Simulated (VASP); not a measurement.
Write the native input for VASP 6.6.1 that does the following.

```
Task                   : single point
Functional             : r2SCAN
Potentials or basis    : VASP PAW PBE potentials, release 64 (Al, Ga_d, As)
Cutoff                 : 520 eV
k mesh                 : 6 × 6 × 6
Occupations            : fermi-dirac, width 0.02 eV
Spin                   : no spin polarisation
Dipole correction      : no
Further INCAR settings : ALGO = Normal; EDIFF = 1e-06; NBANDS = 21
```

The system is AlGaAs2.

```
CELL_PARAMETERS angstrom
2.00657 1.15849 6.54619
-2.00657 1.15849 6.54619
0.00000 -2.31699 6.54619
ATOMIC_POSITIONS crystal
Al 0.99967 0.99967 0.99967
Ga 0.50019 0.50019 0.50019
As 0.12486 0.12486 0.12486
As 0.62528 0.62528 0.62528
```

The input as run:

POSCAR

```
AlGaAs2
1.0
    2.0065680412      1.1584925987      6.5461903522
   -2.0065680412      1.1584925987      6.5461903522
    0.0000000000     -2.3169851975      6.5461903522
Al Ga As
1 1 2
Direct
    0.9996710075      0.9996710075      0.9996710075
    0.5001871400      0.5001871400      0.5001871400
    0.1248638769      0.1248638769      0.1248638769
    0.6252789755      0.6252789755      0.6252789755
```

INCAR.step1

```
SYSTEM = AlGaAs2
PREC = Accurate
ENCUT = 520
ISMEAR = -1
SIGMA = 0.02
LREAL = .False.
LASPH = .True.
NELM = 80
NBANDS = 21
GGA = PE
ALGO = Normal
EDIFF = 1E-4
LWAVE = .True.
LCHARG = .False.
```

INCAR.step2

```
SYSTEM = AlGaAs2
PREC = Accurate
ENCUT = 520
EDIFF = 1E-6
ISMEAR = -1
SIGMA = 0.02
LREAL = .False.
LASPH = .True.
NELM = 80
ALGO = Normal
ISIF = 2
LWAVE = .False.
LCHARG = .True.
METAGGA = R2SCAN
LMIXTAU = .True.
LELF = .True.
LVHAR = .True.
NBANDS = 21
ISTART = 1
```

KPOINTS

```
regular mesh
0
Gamma
  6 6 6
  0 0 0
```

Potentials or basis: VASP PAW PBE potentials, release 64 (Al, Ga_d, As).

Command:

```sh
$ cat potpaw_PBE.64/Al/POTCAR potpaw_PBE.64/Ga_d/POTCAR potpaw_PBE.64/As/POTCAR > POTCAR
$ cp INCAR.step1 INCAR
$ mpirun -np 1 vasp_std > vasp.out
$ cp INCAR.step2 INCAR
$ mpirun -np 1 vasp_std > vasp.out
```

It gave:

```
Pressure               : 0.0 GPa
Largest force          : 0.013 eV/Å
Band gap on the k mesh : 1.32 eV
```

Caveat: the PAW data sets were made with another functional, which shifts forces and pressure a little.

Wall time 6.4 min on 1 thread of AMD EPYC 9R45 96-Core Processor (Zen 5) (shared host), peak memory 0.43 GiB.
